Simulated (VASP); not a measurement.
# PaAgO2 (R-3m) in VASP: single point with PBEsol

Aim: the single point of PaAgO2 with PBEsol.

Program: VASP 6.6.1. These are calculated values, not measurements. Logs are shortened: lines on timing, memory, paths and dates and some standing lists are left out, and cuts for length are marked.

## (1) The cell of the first run

The structure is trigonal, space group R-3m (No. 166). The conventional cell has a = 3.684 Å, b = 3.684 Å, c = 16.390 Å, α = 90.00°, β = 90.00°, γ = 120.00°. Within 3.9 Å of Ag (site symmetry -3m) lie 8 O at 2.98 to 3.37 Å and 6 Pa at 3.46 Å and 6 Ag at 3.68 Å. Within 2.9 Å of Pa (site symmetry -3m) lie 6 O at 2.22 Å. Within 3.0 Å of O (site symmetry 3m) lie 3 Pa at 2.22 Å and 3 O at 2.49 Å and 3 Ag at 2.98 Å.

## (2) Single point, PBEsol, collinear spin (16.05 Å³/atom)

INCAR reads:

```
ALGO = Normal
EDIFF = 1E-6
ENCUT = 520
GGA = PS
ISIF = 2
ISMEAR = 0
ISPIN = 2
LASPH = T
LCHARG = F
LMAXMIX = 6
LORBIT = 11
LREAL = F
LWAVE = F
MAGMOM = 0 0.05 0 0
NBANDS = 30
NELM = 150
PREC = Accurate
SIGMA = 0.05
```

KPOINTS reads:

```
k-points
0
Gamma
  10 10 10
```

POSCAR reads:

```
PaAgO2
1.0
    1.8418318328      1.0633821045      5.4634625631
   -1.8418318328      1.0633821045      5.4634625631
    0.0000000000     -2.1267642089      5.4634625631
Ag Pa O
1 1 2
Direct
    0.5000000000      0.5000000000      0.5000000000
    0.0000000000      0.0000000000      0.0000000000
    0.2941169461      0.2941169461      0.2941169461
    0.7058830539      0.7058830539      0.7058830539
```

Potentials or basis: VASP PAW PBE potentials, release 64 (Ag, Pa, O).

On the command line:

```bash
$ cat potpaw_PBE.64/Ag/POTCAR potpaw_PBE.64/Pa/POTCAR potpaw_PBE.64/O/POTCAR > POTCAR
$ mpirun -np 1 vasp_std > vasp.out
```

OUTCAR:

```text
EDIFF = 1E-6
   ENCUT = 520
   GGA = PS
   ISIF = 2
   ISMEAR = 0
   ISPIN = 2
   LASPH = T
   LORBIT = 11
   LREAL = F
   NELM = 150
   PREC = Accurate

 ion  position               nearest neighbor table
   1  0.500  0.500  0.500-   2 3.46   2 3.46   2 3.46   2 3.46   2 3.46   2 3.46
   2  0.000  0.000  0.000-   4 2.22   3 2.22   4 2.22   4 2.22   3 2.22   3 2.22   1 3.46   1 3.46
                             1 3.46   1 3.46   1 3.46   1 3.46
   3  0.294  0.294  0.294-   2 2.22   2 2.22   2 2.22
   4  0.706  0.706  0.706-   2 2.22   2 2.22   2 2.22

  LATTYP: Found a trigonal (rhomboedric) cell.
 ALAT       =     5.8628106893
 COS(alpha) =     0.8026131561

  Lattice vectors:

 A1 = (   1.8418318328,   1.0633821045,   5.4634625631)
 A2 = (  -1.8418318328,   1.0633821045,   5.4634625631)
 A3 = (   0.0000000000,  -2.1267642089,   5.4634625631)

Analysis of symmetry for initial positions (statically):
=====================================================================
 Subroutine PRICEL returns:
 Original cell was already a primitive cell.

 Routine SETGRP: Setting up the symmetry group for a
 trigonal (rhombohedral) supercell.

 Subroutine GETGRP returns: Found 12 space group operations
 (whereof 12 operations were pure point group operations)
 out of a pool of 12 trial point group operations.

The static configuration has the point symmetry D_3d.

Analysis of symmetry for dynamics (positions and initial velocities):
=====================================================================
 Subroutine PRICEL returns:
 Original cell was already a primitive cell.

 Routine SETGRP: Setting up the symmetry group for a
 trigonal (rhombohedral) supercell.

 Subroutine GETGRP returns: Found 12 space group operations
 (whereof 12 operations were pure point group operations)
 out of a pool of 12 trial point group operations.

The dynamic configuration has the point symmetry D_3d.

Analysis of structural, dynamic, and magnetic symmetry:
=====================================================================
 Subroutine PRICEL returns:
 Original cell was already a primitive cell.

 Routine SETGRP: Setting up the symmetry group for a
 trigonal (rhombohedral) supercell.

 Subroutine GETGRP returns: Found 12 space group operations
 (whereof 12 operations were pure point group operations)
 out of a pool of 12 trial point group operations.

The overall configuration has the point symmetry D_3d.

 Subroutine INISYM returns: Found 12 space group operations
 (whereof 12 operations are pure point group operations),
 and found     1 'primitive' translations

----------------------------------------------------------------------------------------

                                     Primitive cell

  volume of cell :      64.2035

  direct lattice vectors                    reciprocal lattice vectors
     1.841831833  1.063382105  5.463462563     0.271468867  0.156732623  0.061011370
    -1.841831833  1.063382105  5.463462563    -0.271468867  0.156732623  0.061011370
     0.000000000 -2.126764209  5.463462563     0.000000000 -0.313465246  0.061011370

  length of vectors
     5.862810689  5.862810689  5.862810689     0.319347535  0.319347535  0.319347535

  position of ions in fractional coordinates (direct lattice)
     0.500000000  0.500000000  0.500000000
     0.000000000  0.000000000  0.000000000
     0.294116946  0.294116946  0.294116946
     0.705883054  0.705883054  0.705883054

  ion indices of the primitive-cell ions
   primitive index   ion index
                 1           1
                 2           2
                 3           3
                 4           4

----------------------------------------------------------------------------------------

 KPOINTS: k-points

Automatic generation of k-mesh.
 Grid dimensions read from file:
 generate k-points for:   10   10   10

 Generating k-lattice:

  Cartesian coordinates                     Fractional coordinates (reciprocal lattice)
     0.027146887  0.015673262  0.006101137     0.100000000  0.000000000  0.000000000
    -0.027146887  0.015673262  0.006101137     0.000000000  0.100000000  0.000000000
     0.000000000 -0.031346525  0.006101137     0.000000000  0.000000000  0.100000000

  Length of vectors
     0.031934753  0.031934753  0.031934753

  Shift w.r.t. Gamma in fractional coordinates (k-lattice)
     0.000000000  0.000000000  0.000000000

 Subroutine IBZKPT returns following result:
 ===========================================

 Found    116 irreducible k-points:

 Following reciprocal coordinates:
            Coordinates               Weight
  0.000000  0.000000  0.000000      1.000000
  0.100000  0.000000  0.000000      6.000000
  0.200000  0.000000  0.000000      6.000000
  0.300000  0.000000  0.000000      6.000000
  0.400000  0.000000  0.000000      6.000000
  0.500000 -0.000000  0.000000      3.000000
[... 16 lines left out ...]
  0.300000  0.300000  0.000000      6.000000
  0.400000  0.300000  0.000000     12.000000
 [... further k-points ...]
   k-points           NKPTS =    116   k-points in BZ     NKDIM =    116   number of bands    NBANDS=     30
   number of dos      NEDOS =    301   number of ions     NIONS =      4
   total plane-waves  NPLWV = 110592
   dimension x,y,z NGX =    48 NGY =   48 NGZ =   48
   dimension x,y,z NGXF=    96 NGYF=   96 NGZF=   96
   ions per type =               1   1   2
   NGX,Y,Z   is equivalent  to a cutoff of  13.61, 13.61, 13.61 a.u.
   NGXF,Y,Z  is equivalent  to a cutoff of  27.22, 27.22, 27.22 a.u.
 SYSTEM =  unknown system
   PREC   = accura    normal or accurate (medium, high low for compatibility)
   ISTART =      0    job   : 0-new  1-cont  2-samecut
   ICHARG =      2    charge: 1-file 2-atom 10-const
   ISPIN  =      2    spin polarized calculation?
   LNONCOLLINEAR =      F non collinear calculations
   LSORBIT =      F    spin-orbit coupling
   LASPH  =      T    aspherical Exc in radial PAW
   ENCUT  =  520.0 eV  38.22 Ry    6.18 a.u.  10.90 10.90 10.90*2*pi/ulx,y,z
   NELM   =    150;   NELMIN=  2; NELMDL= -5     # of ELM steps
   EDIFF  = 0.1E-05   stopping-criterion for ELM
   LREAL  =      F    real-space projection
   EDIFFG = 0.1E-04   stopping-criterion for IOM
   NSW    =      0    number of steps for IOM
   IBRION =     -1    ionic relax: 0-MD 1-quasi-New 2-CG
   NFREE  =      0    steps in history (QN), initial steepest desc. (CG)
   ISIF   =      2    stress and relaxation
   ISYM   =      2    0-nonsym 1-usesym 2-fastsym
   POTIM  = 0.5000    time-step for ionic-motion
   TEBEG  =    0.0;   TEEND  =   0.0 temperature during run
   PSTRESS=    0.0 pullay stress
   NELECT =      36.0000    total number of electrons
   NUPDOWN=      -1.0000    fix difference up-down
   EMIN   =  10.00;   EMAX   =-10.00  energy-range for DOS
   EFERMI =   0.00;   METHOD = LEGACY
   ISMEAR =     0;   SIGMA  =   0.05  broadening in eV -4-tet -1-fermi 0-gaus
   EFERMI_NEDOS =   21; number of points for ismear=-14 and -15
   IALGO  =     38    algorithm
   IMIX   =      4    mixing-type and parameters
     AMIX     =   0.40;   BMIX     =  1.00
     AMIX_MAG =   1.60;   BMIX_MAG =  1.00
  volume/ion in A,a.u.               =      16.05       108.32
  Fermi-wavevector in a.u.,A,eV,Ry     =   1.349966  2.551066 24.795367  1.822408
  Thomas-Fermi vector in A             =   2.477509
   LORBIT       =     11    0 simple, 1 ext, 2 COOP (PROOUT), +10 PAW based schemes
   GGA     = PS    functional components
   LHFCALC =     F    Hartree Fock is set to
   AEXX    =    0.0000 exact exchange contribution
   IVDW    =     0    specifies the selected vdW correction
   LEPSILON=     F    determine dielectric tensor
   LRPA    =     F    only Hartree local field effects (RPA)
 spin polarized calculation
 Gauss-broadening in eV      SIGMA  =   0.05
  energy-cutoff  :      520.00
  volume of cell :       64.20
 maximum number of plane-waves:      1746
 NGX is ok and might be reduce to    48
   NGX = 21   NGY = 21   NGZ = 21

 number of electron      35.9999999 magnetization       0.0002793

 number of electron      35.9999999 magnetization      -0.0000144

 Free energy of the ion-electron system (eV)
  ---------------------------------------------------
  ext. energy  EPLUGINS =         0.00000000
  ---------------------------------------------------
  free energy    TOTEN  =       -32.43690504 eV

  energy without entropy =      -32.43669670  energy(sigma->0) =      -32.43680087

 E-fermi :   8.0745     XC(G=0): -11.3684

 val. band max:        8.0677475243   @ k =   0.5000  -0.0000   0.0000
 cond. band min:       8.0833320844   @ k =   0.5000   0.5000   0.0000
 fundamental gap:      0.0155845600
 Fermi energy:         8.0745371295

 spin component 1

 k-point     1 :       0.0000    0.0000    0.0000
  band No.  band energies     occupation
      1     -34.5735      1.00000
      2     -12.8079      1.00000
      3     -12.1663      1.00000
      4     -10.8268      1.00000
      5     -10.8268      1.00000
      6      -8.8279      1.00000
[... 22 lines left out ...]
     29      14.7901      0.00000
     30      16.9892      0.00000

 k-point     2 :       0.1000    0.0000    0.0000
  band No.  band energies     occupation
      1     -34.5602      1.00000
      2     -12.9073      1.00000
      3     -12.7406      1.00000
      4     -10.8867      1.00000
      5     -10.0487      1.00000
      6      -8.9703      1.00000
[... 22 lines left out ...]
     29      14.6279      0.00000
     30      17.0892      0.00000

 k-point     3 :       0.2000    0.0000    0.0000
  band No.  band energies     occupation
      1     -34.5251      1.00000
      2     -13.8958      1.00000
      3     -12.5754      1.00000
      4     -11.0376      1.00000
      5      -9.6419      1.00000
      6      -8.5983      1.00000
[... 682 lines left out ...]
     29      13.9013      0.00000
     30      15.5414      0.00000

 k-point    24 :       0.4000    0.3000    0.0000
  band No.  band energies     occupation
      1     -34.4563      1.00000
      2     -14.9525      1.00000
      3     -12.6503      1.00000
      4     -11.1715      1.00000
      5      -9.9519      1.00000
      6      -7.2124      1.00000
[... 22 lines left out ...]
     29      13.9518      0.00000
     30      15.0201      0.00000

 [... further k-points ...]

 spin component 2

 k-point     1 :       0.0000    0.0000    0.0000
  band No.  band energies     occupation
      1     -34.5736      1.00000
      2     -12.8079      1.00000
      3     -12.1663      1.00000
      4     -10.8268      1.00000
      5     -10.8268      1.00000
      6      -8.8279      1.00000
[... 22 lines left out ...]
     29      14.7901      0.00000
     30      16.9891      0.00000

 k-point     2 :       0.1000    0.0000    0.0000
  band No.  band energies     occupation
      1     -34.5603      1.00000
      2     -12.9073      1.00000
      3     -12.7406      1.00000
      4     -10.8867      1.00000
      5     -10.0487      1.00000
      6      -8.9702      1.00000
[... 22 lines left out ...]
     29      14.6279      0.00000
     30      17.0892      0.00000

 k-point     3 :       0.2000    0.0000    0.0000
  band No.  band energies     occupation
      1     -34.5251      1.00000
      2     -13.8958      1.00000
      3     -12.5754      1.00000
      4     -11.0375      1.00000
      5      -9.6419      1.00000
      6      -8.5983      1.00000
[... 682 lines left out ...]
     29      13.9013      0.00000
     30      15.5414      0.00000

 k-point    24 :       0.4000    0.3000    0.0000
  band No.  band energies     occupation
      1     -34.4564      1.00000
      2     -14.9525      1.00000
      3     -12.6503      1.00000
      4     -11.1715      1.00000
      5      -9.9519      1.00000
      6      -7.2124      1.00000
[... 22 lines left out ...]
     29      13.9517      0.00000
     30      15.0201      0.00000

 [... further k-points ...]

------------------------ aborting loop because EDIFF is reached ----------------------------------------

  FORCE on cell =-STRESS in cart. coord.  units (eV):
  Direction    XX          YY          ZZ          XY          YZ          ZX
  --------------------------------------------------------------------------------------
  -------------------------------------------------------------------------------------
  Total        1.1680998      1.1680998      0.9030737      0.0000000      0.0000000     -0.0000000
  in kB       29.1495582     29.1495582     22.5359157      0.0000000      0.0000000     -0.0000000
  external PRESSURE =      26.9450107 kB  Pullay stress =       0.0000000 kB

 VOLUME and BASIS-vectors are now :
 -----------------------------------------------------------------------------
  energy-cutoff  :      520.00
  volume of cell :       64.20
      direct lattice vectors                 reciprocal lattice vectors
     1.841831833  1.063382105  5.463462563     0.271468867  0.156732623  0.061011370
    -1.841831833  1.063382105  5.463462563    -0.271468867  0.156732623  0.061011370
     0.000000000 -2.126764209  5.463462563     0.000000000 -0.313465246  0.061011370

 POSITION                                       TOTAL-FORCE (eV/Angst)
 -----------------------------------------------------------------------------------
      0.00000      0.00000      8.19519         0.000000      0.000000     -0.000000
      0.00000      0.00000      0.00000         0.000000     -0.000000      0.000000
      0.00000      0.00000      4.82069         0.000000      0.000000      0.000370
      0.00000      0.00000     11.56970         0.000000     -0.000000     -0.000370
 -----------------------------------------------------------------------------------
    total drift:                                0.000000     -0.000000      0.000000

  FREE ENERGIE OF THE ION-ELECTRON SYSTEM (eV)
  ---------------------------------------------------
  free  energy   TOTEN  =       -32.4369050413 eV

  energy  without entropy=      -32.4366967045  energy(sigma->0) =      -32.43680087

 total charge

# of ion       s       p       d       f       tot
--------------------------------------------------
    1        0.509   0.082   9.190   0.000   9.780
    2        2.163   6.074   1.237   1.541  11.015
    3        1.583   3.464   0.000   0.000   5.048
    4        1.583   3.464   0.000   0.000   5.048
--------------------------------------------------
tot          5.839  13.084  10.427   1.541  30.891

 magnetization (x)

# of ion       s       p       d       f       tot
--------------------------------------------------
    1        0.000   0.000   0.000   0.000   0.000
    2       -0.000  -0.000  -0.000  -0.000  -0.000
    3       -0.000   0.000   0.000   0.000   0.000
    4       -0.000   0.000   0.000   0.000   0.000
--------------------------------------------------
tot         -0.000   0.000   0.000  -0.000  -0.000
```

Wall time 14 min (1 thread of Intel Xeon Platinum 8488C (Sapphire Rapids), shared host); peak memory 0.69 GiB.

Results:

| Property | Result |
| --- | --- |
| Free energy | -32.4369 eV |
| Pressure | 2.7 GPa |
| Band gap on the k mesh | zero (filled and empty bands overlap) |
| Net moment | 0.00 μB per cell |
| Valence electrons inside the program's atomic spheres | Ag 9.78; Pa 11.02; O 5.05 |

Stress tensor (GPa, compression positive):
```
2.91 0.00 0.00
0.00 2.91 0.00
0.00 0.00 2.25
```

Caveat: the PAW data sets were made with another functional, which shifts forces and pressure a little; spin-orbit coupling is left out, which moves the levels of the heavy elements.
